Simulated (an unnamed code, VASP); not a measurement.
# SnO2 in VASP and in the unnamed code

INCAR

```
SYSTEM = SnO2
ALGO     = Normal         ! electronic algorithm
EDIFF    = 1E-6           ! SCF threshold, eV
ENCUT    = 520            ! plane-wave cutoff, eV
GGA      = PE             ! functional
ISIF     = 2              ! what is computed and relaxed
ISMEAR   = 0              ! smearing method
LASPH    = .True.         ! aspherical terms in the spheres
LCHARG   = .True.         ! write CHGCAR
LELF     = .True.         ! ELF
LREAL    = .False.        ! projectors in reciprocal space
LVHAR    = .True.       
LWAVE    = .False.        ! write WAVECAR
NBANDS   = 35             ! bands
NELM     = 60             ! most SCF steps
PREC     = Accurate       ! precision mode
SIGMA    = 0.05           ! smearing width, eV
```

The input KPOINTS:

```
k-points
0
Gamma
  6 6 8
  0 0 0
```

POSCAR

```
SnO2
1.0
    4.8277933061      0.0000000000      0.0000000000
    0.0000000000      4.8278069700      0.0000000000
    0.0000000000      0.0000000000      3.2379014612
Sn O
2 4
Direct
    0.5000000000      0.5000000000      0.5000000000
    0.0000000000      0.0000000000      0.0000000000
    0.2919258790      0.2919837714      0.0000000000
    0.7919258790      0.2080162286      0.5000000000
    0.2080741210      0.7919837714      0.5000000000
    0.7080741210      0.7080162286      0.0000000000
```

Input for the unnamed code:

```yaml
crystal:
  lattice:
    - [4.8277933061, 0.0, 0.0]
    - [0.0, 4.82780697, 0.0]
    - [0.0, 0.0, 3.2379014612]
  atoms:
    - { symbol: Sn, position: [0.5, 0.5, 0.5] }
    - { symbol: Sn, position: [0.0, 0.0, 0.0] }
    - { symbol: O, position: [0.291925879, 0.2919837714, 0.0] }
    - { symbol: O, position: [0.791925879, 0.2080162286, 0.5] }
    - { symbol: O, position: [0.208074121, 0.7919837714, 0.5] }
    - { symbol: O, position: [0.708074121, 0.7080162286, 0.0] }
basis:
  ecutwfc: 520.0
kpoints:
  mp_grid: { grid: [6, 6, 8] }
hamiltonian:
  xc: pbe
  pseudopotentials: { kind: paw, paw: { folder: soft_1 } }
scf:
  occupations: { method: gaussian, width: 0.05 }
output:
  forces: true
  stress: true
  eigenvalues: true
```

Alike in both runs: task single point; functional PBE; k mesh 6 × 6 × 8; occupations gaussian, width 0.05 eV; no spin polarisation.

|  | VASP | unnamed code |
| --- | --- | --- |
| version | VASP 6.6.1 | unnamed code |
| potentials or method | VASP PAW PBE potentials, release 64 (Sn_d, O) | scalar-relativistic, plane waves, PAW |
| plane-wave cutoff (eV) | 520 | 520 |
| valence electrons in the cell | 52 | 52 |

VASP gave:

```
gap on the k mesh at the Fermi level (eV)                     : 0.33
least direct gap on the mesh (eV)                             : 0.33
pressure (GPa)                                                : 0.1
traceless stress, the component that is largest in VASP (GPa) : -1.75
rms of the force components (eV/Å)                            : 0.888
```

Task: Estimate the unnamed code's values.

Result: gap on the k mesh at the Fermi level (eV): 0.34; least direct gap on the mesh (eV): 0.34; pressure (GPa): -0.4; traceless stress, the component that is largest in VASP (GPa): -1.71; rms of the force components (eV/Å): 0.880.

Atom by atom the forces differ by 0.008 eV/Å (rms over components).

Time and hardware:

|  | VASP | unnamed code |
| --- | --- | --- |
| wall time | not given | 2.8 s |
| run on | 1 core | 2 threads |
| processor | Intel Xeon 6975P-C (Granite Rapids) | AMD EPYC 9R45 (Zen 5) |
| launch command | `mpirun -np 1 vasp_std > vasp.out` | `dft run input.yaml --threads 2 --pin off --max-ram 4096MiB --backend cpu --events-out ev --progress --plain --runs-dir out` |

Each run was timed once on a host shared with other jobs, which can slow it. A time includes anything else that the run computed. The unnamed code was a development build.
